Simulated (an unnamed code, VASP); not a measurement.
## Two plane-wave programs on WS2

```
W S
1.0
     1.61015    0.92962    5.74967
    -1.61015    0.92962    5.74967
     0.00000   -1.85924    5.74967
W S
1 2
Direct
  0.99934 0.99934 0.99934
  0.75278 0.75278 0.75278
  0.57917 0.57917 0.57917
```

Alike in both runs: task single point; functional PBE; dispersion D3(BJ); k mesh 12 × 12 × 12; occupations gaussian, width 0.05 eV; no spin polarisation.

```csv
,VASP,unnamed code
version,VASP 6.6.1,unnamed code
potentials or method,"VASP PAW PBE potentials, release 64 (W_sv, S)","scalar-relativistic, plane waves, PAW"
plane-wave cutoff (eV),520,420
valence electrons in the cell,26,26
```

```tsv
	VASP	unnamed code	unnamed code less VASP
gap on the k mesh at the Fermi level (eV)	0.28	0.26	-0.025
least direct gap on the mesh (eV)	1.52	1.52	-0.003
pressure (GPa)	2.5	2.5	+0.06
traceless stress, the component that is largest in VASP (GPa)	8.68	8.67	-0.009
rms of the force components (eV/Å)	0.486	0.487	+0.0006
```

Atom by atom the forces differ by 0.001 eV/Å (rms over components).

Spin-orbit coupling is off throughout.

Time and hardware:

- unnamed code: 17 s of wall time on 1 thread of an Arm Neoverse V1, started by `dft run input.yaml --threads 1 --pin off --max-ram 2048MiB --backend cpu --events-out ev --progress --plain --runs-dir out`.

Each time is that of a single run on a host shared with other jobs, which can slow it. A run may also have computed things that aren't shown. The unnamed code was a development build.
